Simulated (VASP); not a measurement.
Runs of VASP 6.6.1 on In2PN. The structure is trigonal, space group P3m1 (No. 156). The conventional cell has a = 3.842 Å, b = 3.842 Å, c = 6.376 Å, α = 90.00°, β = 90.00°, γ = 120.00°. Within 2.9 Å of N (site symmetry 3m) lie 4 In at 2.17 to 2.29 Å. Within 3.3 Å of P (site symmetry 3m) lie 4 In at 2.46 to 2.55 Å. Within 2.9 Å of In (site symmetry 3m) lie 1 N at 2.17 Å and 3 P at 2.46 Å. In (site symmetry 3m) has 3 N at 2.29 Å and 1 P at 2.55 Å within 3.0 Å. 

```tsv
level	potentials or basis	spin	k mesh	smearing	gap on the mesh (eV)	pressure (GPa)	largest force (eV/Å)
PBE	VASP PAW PBE potentials, release 64 (N, P, In_d)	off	6 × 6 × 4	fermi-dirac 0.02 eV	none	2.6	0.08
PBE	VASP PAW PBE potentials, release 64 (N, P, In_d)	off	2 × 2 × 2	fermi-dirac 0.02 eV	none	(a)	0.90
LDA	VASP PAW LDA potentials, release 64 (N, P, In_d)	off	6 × 6 × 4	fermi-dirac 0.02 eV	none	-3.3	0.10
PBE	VASP PAW PBE potentials, release 64 (N, P, In_d)	off	6 × 6 × 4	fermi-dirac 0.05 eV	none	2.6	0.08
PBE	VASP PAW PBE potentials, release 64 (N, P, In_d)	collinear, zero start	6 × 6 × 4	fermi-dirac 0.02 eV	none	2.6	0.08
```

Alike in all rows: task single point; cell as given; cutoff (eV) 600.

Q: Fill in the values left out.

A: (a) 5.2.

Caveats: some runs use coarse meshes; semilocal functionals underestimate gaps, and a narrow one can read as zero; spin-orbit coupling is left out, which moves the levels of the heavy elements; the cell stands under tension (at least some runs).

A k mesh can miss the band edges, and the runs leave out spin-orbit coupling on In.

A gap of «none» marks levels without a gap at the run's occupations.

Wall times with 4 atoms in the input: PBE single point (4 runs), 21 s to 3.5 min each on one MPI rank of Intel Xeon 8481C; LDA single point, 2 min on one MPI rank of Intel Xeon (Emerald Rapids). Launch command: `mpirun -np 1 vasp_std > vasp.out`. This isn't a like-for-like benchmark. The hosts were shared, so the times are rough.
